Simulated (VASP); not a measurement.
Write the native input for VASP 6.6.1 that does the following.

```
Task                   : relaxation of cell and atoms
Functional             : r2SCAN
Potentials or basis    : VASP PAW PBE potentials, release 64 (Pt)
Cutoff                 : 600 eV
k mesh                 : 8 × 8 × 8
Occupations            : gaussian, width 0.1 eV
Spin                   : no spin polarisation
Dipole correction      : no
Further INCAR settings : ALGO = Normal; EDIFF = 1e-07; IBRION = 2; EDIFFG = -0.015; NSW = 80; ISIF = 3
```

Pt:

```xyz
8
Lattice="0.0000 3.9402 -3.9402 3.9402 3.9402 0.0000 3.9402 0.0000 -3.9402" Properties=species:S:1:pos:R:3 pbc="T T T"
Pt    1.9701    1.9701   -3.9402
Pt    3.9402    3.9402   -3.9402
Pt    1.9701    0.0000   -1.9701
Pt    3.9402    1.9701   -1.9701
Pt    0.0000    1.9701   -1.9701
Pt    1.9701    3.9402   -1.9701
Pt    0.0000    0.0000    0.0000
Pt    1.9701    1.9701    0.0000
```

One way to write it, as run:

POSCAR

```
Pt
1.0
    0.0000000000      3.9402207623     -3.9402207623
    3.9402207623      3.9402207623      0.0000000000
    3.9402207623      0.0000000000     -3.9402207623
Pt
8
Direct
    0.5000000000      0.0000000000      0.5000000000
    0.5000000000      0.5000000000      0.5000000000
    0.0000000000      0.0000000000      0.5000000000
    0.0000000000      0.5000000000      0.5000000000
    0.5000000000      0.0000000000      0.0000000000
    0.5000000000      0.5000000000      0.0000000000
    0.0000000000      0.0000000000      0.0000000000
    0.0000000000      0.5000000000      0.0000000000
```

INCAR.step1

```
SYSTEM = Pt
  ALGO = Normal
  EDIFF = 1E-4
  ENCUT = 600
  GGA = PE
  ISMEAR = 0
  KPAR = 4
  LASPH = .TRUE.
  LCHARG = .FALSE.
  LREAL = .FALSE.
  LWAVE = .TRUE.
  NELM = 100
  PREC = Accurate
  SIGMA = 0.1
```

INCAR.step2

```
SYSTEM = Pt
  ALGO = Normal
  EDIFF = 1E-7
  EDIFFG = -0.015
  ENCUT = 600
  IBRION = 2
  ISIF = 3
  ISMEAR = 0
  ISTART = 1
  KPAR = 4
  LASPH = .TRUE.
  LCHARG = .FALSE.
  LMIXTAU = .TRUE.
  LREAL = .FALSE.
  LWAVE = .FALSE.
  METAGGA = R2SCAN
  NELM = 100
  NSW = 80
  PREC = Accurate
  SIGMA = 0.1
```

KPOINTS

```
k-points
0
G
  8 8 8
  0 0 0
```

Potentials or basis: VASP PAW PBE potentials, release 64 (Pt).

Launch:

```sh
$ cat potpaw_PBE.64/Pt/POTCAR > POTCAR
$ cp INCAR.step1 INCAR
$ mpirun -np 4 vasp_std > vasp.out
$ cp INCAR.step2 INCAR
$ mpirun -np 4 vasp_std > vasp.out
```

Results of the run:

- Relaxed volume: 15.33 Å³/atom
- Relaxed cell: a = 5.576 Å, b = 5.576 Å, c = 5.576 Å, α = 60.00°, β = 60.00°, γ = 60.00°
- Space group after relaxing (to 0.1 Å): Fm-3m (No. 225)
- Energy gained by relaxing: 0.1 meV/atom
- Ionic steps: 3
- Pressure after relaxing: 0.0 GPa
- Band gap on the k mesh: zero (bands 40 and 41 overlap by 0.84 eV)

Caveat: the PAW data sets were made with another functional, which shifts forces and pressure a little; spin-orbit coupling is left out, which moves the levels of the heavy elements.

Wall time 26 min on 4 MPI ranks on Oxide Virtual Turin-like Processor, with other jobs on the host, peak memory 0.43 GiB a rank.
